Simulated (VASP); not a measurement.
# Si10GeN16 (a cell with a defect) in VASP: a series of runs

The runs below take Si10GeN16 (a cell with a defect) through single point, with PBE0, PBE.

Everything below comes from runs of VASP 6.6.1. Logs are shortened: lines on timing, memory, paths and dates and some standing lists are left out, and cuts for length are marked.

### Step 1. The cell of the first run

The cell holds a defect, 27 atoms: a = 7.663 Å, b = 7.663 Å, c = 5.852 Å, α = 90.00°, β = 90.00°, γ = 120.00°.

### Step 2. Single point, PBE0

File POSCAR:

```
Si10GeN16
1.0
    7.6633883300      0.0000000000      0.0000000000
   -3.8316941700      6.6366889800      0.0000000000
    0.0000000000      0.0000000000      5.8522780000
Si Ge N
10 1 16
Direct
    0.2271533900      0.8239413400      0.3654070000
    0.8213207300      0.5886830300      0.1257959500
    0.1844132700      0.4106449900      0.3786894400
    0.5856939200      0.7591515100      0.3769152900
    0.7737998700      0.1840017800      0.1305359300
    0.2284633500      0.8200284200      0.8788431400
    0.8216809700      0.5932091300      0.6267641100
    0.1739151200      0.3894806000      0.8754825600
    0.5933323700      0.7727212600      0.8777604800
    0.7688645800      0.1785048400      0.6252706800
    0.3897196400      0.2272433600      0.6260400300
    0.3312256400      0.6704636200      0.3757173300
    0.6934951100      0.3437255600      0.1289909800
    0.9607128400      0.6799558800      0.3795554500
    0.2872754700      0.9361144300      0.1216678800
    0.6772265500      0.7140351100      0.1238027900
    0.3689336200      0.3606849000      0.3906661900
    0.0394364600      0.3260398300      0.1322381800
    0.7076071500      0.0297500000      0.3789529100
    0.3331419500      0.6563712300      0.8706257900
    0.6692605500      0.3350934100      0.6338801000
    0.9633257800      0.6736494600      0.8718218700
    0.3012224800      0.9483251900      0.6209503700
    0.6760317400      0.7124516700      0.6311796200
    0.2675274400      0.2388295600      0.8754268000
    0.0257999000      0.3452154600      0.6212178000
    0.7073894400      0.0360498400      0.8763069700
```

File INCAR.step1:

```
PREC = Accurate
ENCUT = 520
EDIFF = 1E-5
ISMEAR = -1
SIGMA = 0.01
LREAL = False
LASPH = True
NELM = 120
ALGO = Normal
ISIF = 2
LWAVE = True
LCHARG = False
GGA = PE
NELECT = 138.0
NBANDS = 86
GGA_COMPAT = False
```

File INCAR.step2:

```
PREC = Accurate
ENCUT = 520
EDIFF = 1E-6
ISMEAR = -1
SIGMA = 0.01
LREAL = False
LASPH = True
NELM = 120
ALGO = Normal
ISIF = 2
LWAVE = False
LCHARG = False
GGA = PE
LHFCALC = True
AEXX = 0.25
PRECFOCK = Fast
ISTART = 1
NELECT = 138.0
NBANDS = 86
GGA_COMPAT = False
```

File KPOINTS:

```
regular mesh
0
Gamma
  1 1 1
```

Potentials or basis: VASP PAW PBE potentials, release 64 (Si, Ge_d, N).

Run with:

```sh
$ cat potpaw_PBE.64/Si/POTCAR potpaw_PBE.64/Ge_d/POTCAR potpaw_PBE.64/N/POTCAR > POTCAR
$ cp INCAR.step1 INCAR
$ mpirun -np 1 vasp_gam > vasp.out
$ cp INCAR.step2 INCAR
$ mpirun -np 1 vasp_gam > vasp.out
```

OUTCAR:

```text
PREC = Accurate
   ENCUT = 520
   EDIFF = 1E-6
   ISMEAR = -1
   LREAL = False
   LASPH = True
   NELM = 120
   ISIF = 2
   GGA = PE
   LHFCALC = True
   AEXX = 0.25
   PRECFOCK = Fast
   ISTART = 1
   NELECT = 138.0

 ion  position               nearest neighbor table
   1  0.227  0.824  0.365-  15 1.61  23 1.71  12 1.72  14 1.77   6 2.85   6 3.00   3 3.02   4 3.03
                             2 3.05   7 3.10
   2  0.821  0.589  0.126-  13 1.63  14 1.76  22 1.76  16 1.79   7 2.92   7 2.93   5 2.94   1 3.05
                             6 3.07   4 3.08   9 3.10
   3  0.184  0.411  0.379-  17 1.64  12 1.73  18 1.74  26 1.77   4 2.89   8 2.91   8 2.95  11 2.96
                             1 3.02   5 3.09  10 3.12
   4  0.586  0.759  0.377-  12 1.71  16 1.75  24 1.75  19 1.80   3 2.89   9 2.92   9 2.93   1 3.03
                             7 3.05   2 3.08  10 3.15
   5  0.774  0.184  0.131-  13 1.62  18 1.76  19 1.78  27 1.78  10 2.90   2 2.94  10 2.96   8 3.05
                             3 3.09   9 3.11
   6  0.228  0.820  0.879-  15 1.62  23 1.73  22 1.76  20 1.80   1 2.85   9 2.99   1 3.00   2 3.07
                             7 3.08   8 3.11
   7  0.822  0.593  0.627-  22 1.72  14 1.72  21 1.72  24 1.76   2 2.92   2 2.93  10 3.00   4 3.05
                             6 3.08   9 3.09   1 3.10
   8  0.174  0.389  0.875-  25 1.64  18 1.75  20 1.78  26 1.80  11 2.91   3 2.91   3 2.95   5 3.05
                            10 3.06   9 3.08   6 3.11
   9  0.593  0.773  0.878-  16 1.73  24 1.73  20 1.73  27 1.75   4 2.92   4 2.93   6 2.99  10 3.08
                             8 3.08   7 3.09   2 3.10   5 3.11
  10  0.769  0.179  0.625-  21 1.71  26 1.73  27 1.75  19 1.75   5 2.90   5 2.96   7 3.00   8 3.06
                             9 3.08   3 3.12   4 3.15
  11  0.390  0.227  0.626-  25 1.76  17 1.77  21 1.87  23 1.89   8 2.91   3 2.96
  12  0.331  0.670  0.376-   4 1.71   1 1.72   3 1.73
  13  0.693  0.344  0.129-   5 1.62   2 1.63
  14  0.961  0.680  0.380-   7 1.72   2 1.76   1 1.77
  15  0.287  0.936  0.122-   1 1.61   6 1.62
  16  0.677  0.714  0.124-   9 1.73   4 1.75   2 1.79
  17  0.369  0.361  0.391-   3 1.64  11 1.77
  18  0.039  0.326  0.132-   3 1.74   8 1.75   5 1.76
  19  0.708  0.030  0.379-  10 1.75   5 1.78   4 1.80
  20  0.333  0.656  0.871-   9 1.73   8 1.78   6 1.80
  21  0.669  0.335  0.634-  10 1.71   7 1.72  11 1.87
  22  0.963  0.674  0.872-   7 1.72   2 1.76   6 1.76
  23  0.301  0.948  0.621-   1 1.71   6 1.73  11 1.89
  24  0.676  0.712  0.631-   9 1.73   4 1.75   7 1.76
  25  0.268  0.239  0.875-   8 1.64  11 1.76
  26  0.026  0.345  0.621-  10 1.73   3 1.77   8 1.80
  27  0.707  0.036  0.876-  10 1.75   9 1.75   5 1.78

  LATTYP: Found a hexagonal cell.
 ALAT       =     7.6633883300
 C/A-ratio  =     0.7636671597

  Lattice vectors:

 A1 = (   7.6633883300,   0.0000000000,   0.0000000000)
 A2 = (  -3.8316941700,   6.6366889800,   0.0000000000)
 A3 = (   0.0000000000,   0.0000000000,   5.8522780000)

Analysis of symmetry for initial positions (statically):
=====================================================================
 Subroutine PRICEL returns:
 Original cell was already a primitive cell.

 Routine SETGRP: Setting up the symmetry group for a
 hexagonal supercell.

 Subroutine GETGRP returns: Found  1 space group operations
 (whereof  1 operations were pure point group operations)
 out of a pool of 24 trial point group operations.

The static configuration has the point symmetry C_1 .

Analysis of symmetry for dynamics (positions and initial velocities):
=====================================================================
 Subroutine PRICEL returns:
 Original cell was already a primitive cell.

 Routine SETGRP: Setting up the symmetry group for a
 hexagonal supercell.

 Subroutine GETGRP returns: Found  1 space group operations
 (whereof  1 operations were pure point group operations)
 out of a pool of 24 trial point group operations.

The dynamic configuration has the point symmetry C_1 .

 Subroutine INISYM returns: Found  1 space group operations
 (whereof  1 operations are pure point group operations),
 and found     1 'primitive' translations

----------------------------------------------------------------------------------------

                                     Primitive cell

  volume of cell :     297.6441

  direct lattice vectors                    reciprocal lattice vectors
     7.663388330  0.000000000  0.000000000     0.130490582  0.075338772  0.000000000
    -3.831694170  6.636688980  0.000000000     0.000000000  0.150677545  0.000000000
     0.000000000  0.000000000  5.852278000     0.000000000  0.000000000  0.170873632

  length of vectors
     7.663388330  7.663388339  5.852278000     0.150677545  0.150677545  0.170873632

  position of ions in fractional coordinates (direct lattice)
     0.227153390  0.823941340  0.365407000
     0.821320730  0.588683030  0.125795950
     0.184413270  0.410644990  0.378689440
     0.585693920  0.759151510  0.376915290
     0.773799870  0.184001780  0.130535930
     0.228463350  0.820028420  0.878843140
[... 19 lines left out ...]
     0.025799900  0.345215460  0.621217800
     0.707389440  0.036049840  0.876306970

  ion indices of the primitive-cell ions
   primitive index   ion index
                 1           1
                 2           2
                 3           3
                 4           4
                 5           5
                 6           6
[... 19 lines left out ...]
                26          26
                27          27

----------------------------------------------------------------------------------------

 KPOINTS: regular mesh

Automatic generation of k-mesh.
 Grid dimensions read from file:
 generate k-points for:    1    1    1

 Generating k-lattice:

  Cartesian coordinates                     Fractional coordinates (reciprocal lattice)
     0.130490582  0.075338772  0.000000000     1.000000000  0.000000000  0.000000000
     0.000000000  0.150677545  0.000000000     0.000000000  1.000000000  0.000000000
     0.000000000  0.000000000  0.170873632     0.000000000  0.000000000  1.000000000

  Length of vectors
     0.150677545  0.150677545  0.170873632

  Shift w.r.t. Gamma in fractional coordinates (k-lattice)
     0.000000000  0.000000000  0.000000000

 Subroutine IBZKPT returns following result:
 ===========================================

 Found      1 irreducible k-points:

 Following reciprocal coordinates:
            Coordinates               Weight
  0.000000  0.000000  0.000000      1.000000
   k-points           NKPTS =      1   k-points in BZ     NKDIM =      1   number of bands    NBANDS=     86
   number of dos      NEDOS =    301   number of ions     NIONS =     27
   total plane-waves  NPLWV = 172800
   dimension x,y,z NGX =    60 NGY =   60 NGZ =   48
   dimension x,y,z NGXF=   120 NGYF=  120 NGZF=   96
   ions per type =              10   1  16
   NGX,Y,Z   is equivalent  to a cutoff of  13.02, 13.02, 13.64 a.u.
   NGXF,Y,Z  is equivalent  to a cutoff of  26.03, 26.03, 27.27 a.u.
 SYSTEM =  unknown system
   PREC   = accura    normal or accurate (medium, high low for compatibility)
   ISTART =      1    job   : 0-new  1-cont  2-samecut
   ICHARG =      0    charge: 1-file 2-atom 10-const
   ISPIN  =      1    spin polarized calculation?
   LNONCOLLINEAR =      F non collinear calculations
   LSORBIT =      F    spin-orbit coupling
   LASPH  =      T    aspherical Exc in radial PAW
   ENCUT  =  520.0 eV  38.22 Ry    6.18 a.u.  14.25 14.25 10.88*2*pi/ulx,y,z
   NELM   =    120;   NELMIN=  2; NELMDL=  0     # of ELM steps
   EDIFF  = 0.1E-05   stopping-criterion for ELM
   LREAL  =      F    real-space projection
   EDIFFG = 0.1E-04   stopping-criterion for IOM
   NSW    =      0    number of steps for IOM
   IBRION =     -1    ionic relax: 0-MD 1-quasi-New 2-CG
   NFREE  =      0    steps in history (QN), initial steepest desc. (CG)
   ISIF   =      2    stress and relaxation
   ISYM   =      3    0-nonsym 1-usesym 2-fastsym
   POTIM  = 0.5000    time-step for ionic-motion
   TEBEG  =    0.0;   TEEND  =   0.0 temperature during run
   PSTRESS=    0.0 pullay stress
   NELECT =     138.0000    total number of electrons
   NUPDOWN=      -1.0000    fix difference up-down
   EMIN   =  10.00;   EMAX   =-10.00  energy-range for DOS
   EFERMI =   0.00;   METHOD = LEGACY
   ISMEAR =    -1;   SIGMA  =   0.01  broadening in eV -4-tet -1-fermi 0-gaus
   EFERMI_NEDOS =   21; number of points for ismear=-14 and -15
   IALGO  =     38    algorithm
   IMIX   =      1    mixing-type and parameters
     AMIX     =   0.40;   BMIX     =  1.00
     AMIX_MAG =   1.60;   BMIX_MAG =  1.00
  volume/ion in A,a.u.               =      11.02        74.39
  Fermi-wavevector in a.u.,A,eV,Ry     =   1.267074  2.394423 21.843847  1.605477
  Thomas-Fermi vector in A             =   2.400242
   LORBIT       =      0    0 simple, 1 ext, 2 COOP (PROOUT), +10 PAW based schemes
   GGA     = PE    functional components
   LHFCALC =     T    Hartree Fock is set to
   PRECFOCK=fast      Normal, Fast or Accurate (Low or Medium for compatibility)
   ENCUT4O =  -1.0   cutoff for four orbital integrals eV
   NKREDX  =     1    reduce k-point grid by
   NKREDY  =     1    reduce k-point grid by
   NKREDZ  =     1    reduce k-point grid by
   AEXX    =    0.2500 exact exchange contribution
   HFSCREEN=    0.0000 screening length (either q_TF or 0.3 A-1)
   HFSCREENC=   0.0000 screening length for correlation (either q_TF or 0.3 A-1)
   ENCUTFOCK=  -1.0 apply spherical cutoff to Coloumb kernel
   IVDW    =     0    specifies the selected vdW correction
   LEPSILON=     F    determine dielectric tensor
   LRPA    =     F    only Hartree local field effects (RPA)
 non-spin polarized calculation
  energy-cutoff  :      520.00
  volume of cell :      297.64
 maximum number of plane-waves:      3980
 NGX is ok and might be reduce to    60
  NGX = 30; NGY = 30; NGZ = 24

 number of electron     138.0000010 magnetization

 Free energy of the ion-electron system (eV)
  ---------------------------------------------------
  ext. energy  EPLUGINS =         0.00000000
  ---------------------------------------------------
  free energy    TOTEN  =      -241.50253520 eV

  energy without entropy =     -241.50253520  energy(sigma->0) =     -241.50253520

 E-fermi :   5.6362     XC(G=0):  -8.4477

 val. band max:        5.3247381481   @ k =   0.0000   0.0000   0.0000
 cond. band min:      10.6668011850   @ k =   0.0000   0.0000   0.0000
 fundamental gap:      5.3420630369
 Fermi energy:         5.6362394098

 k-point     1 :       0.0000    0.0000    0.0000
  band No.  band energies     occupation
      1     -21.8384      2.00000
      2     -21.8011      2.00000
      3     -21.7746      2.00000
      4     -21.6858      2.00000
      5     -21.6129      2.00000
      6     -15.4091      2.00000
[... 73 lines left out ...]
     80      13.4394      0.00000
     81      13.6040      0.00000
 [bands above 81 left out]

------------------------ aborting loop because EDIFF is reached ----------------------------------------

  FORCE on cell =-STRESS in cart. coord.  units (eV):
  Direction    XX          YY          ZZ          XY          YZ          ZX
  --------------------------------------------------------------------------------------
  -------------------------------------------------------------------------------------
  Total       37.3825416     30.4909270     54.5597184     -4.7856968      1.6542708      1.2198857
  in kB      201.2251042    164.1284859    293.6874956    -25.7607508      8.9047130      6.5664777
  external PRESSURE =     219.6803619 kB  Pullay stress =       0.0000000 kB

 VOLUME and BASIS-vectors are now :
 -----------------------------------------------------------------------------
  energy-cutoff  :      520.00
  volume of cell :      297.64
      direct lattice vectors                 reciprocal lattice vectors
     7.663388330  0.000000000  0.000000000     0.130490582  0.075338772  0.000000000
    -3.831694170  6.636688980  0.000000000     0.000000000  0.150677545  0.000000000
     0.000000000  0.000000000  5.852278000     0.000000000  0.000000000  0.170873632

 POSITION                                       TOTAL-FORCE (eV/Angst)
 -----------------------------------------------------------------------------------
     -1.41633      5.46824      2.13846         0.054687      0.034514     -0.107965
      4.03845      3.90691      0.73619        -0.016939     -0.104887     -0.000716
     -0.16024      2.72532      2.21620         0.152226      0.034479     -0.044272
      1.57956      5.03825      2.20581        -0.020703      0.044687     -0.011054
      5.22489      1.22116      0.76393        -0.053857      0.127374     -0.022627
     -1.39129      5.44227      5.14323        -0.024572      0.055031      0.102176
[... 19 lines left out ...]
     -1.12505      2.29109      3.63554         0.088970     -0.072668      0.010649
      5.28287      0.23925      5.12839        -0.002517      0.004350     -0.032364
 -----------------------------------------------------------------------------------
    total drift:                               -0.000922     -0.001942     -0.005391

  FREE ENERGIE OF THE ION-ELECTRON SYSTEM (eV)
  ---------------------------------------------------
  free  energy   TOTEN  =      -241.5025352013 eV

  energy  without entropy=     -241.5025352013  energy(sigma->0) =     -241.50253520
```

It took 3 min on 1 thread of Intel Xeon (Emerald Rapids), shared host; peak memory 0.46 GiB.

Results:

```
Free energy   : -241.5025 eV
Largest force : 0.646 eV/Å
```

Forces on the atoms (eV/Å):
```
Si   0.055  0.035 -0.108
Si  -0.017 -0.105 -0.001
Si   0.152  0.034 -0.044
Si  -0.021  0.045 -0.011
Si  -0.054  0.127 -0.023
Si  -0.025  0.055  0.102
Si  -0.002  0.003  0.015
Si   0.099 -0.151  0.058
Si   0.029  0.022  0.009
Si   0.009  0.084  0.023
Ge  -0.034  0.093  0.057
N    0.022 -0.013  0.015
N    0.366  0.152 -0.005
N    0.009 -0.080  0.027
N    0.023 -0.458  0.044
N   -0.087 -0.007  0.007
N   -0.243 -0.199  0.458
N   -0.050  0.051  0.017
N   -0.038  0.072  0.034
N    0.035  0.014  0.002
N   -0.039 -0.031 -0.030
N   -0.016 -0.054 -0.034
N   -0.126  0.075 -0.028
N   -0.072 -0.031 -0.015
N   -0.061  0.336 -0.548
N    0.089 -0.073  0.011
N   -0.003  0.004 -0.032
```

Caveat: the k points lie up to 1.07 Å⁻¹ apart, too coarse for converged energies, forces and pressures; the cell carries a net charge on a neutralising background, which shifts energy and pressure; the cell is charged against a uniform background, so pressure and absolute levels hang on convention; the PAW data sets were made with another functional, which shifts forces and pressure a little.

(Continued in part 2 of 3.)
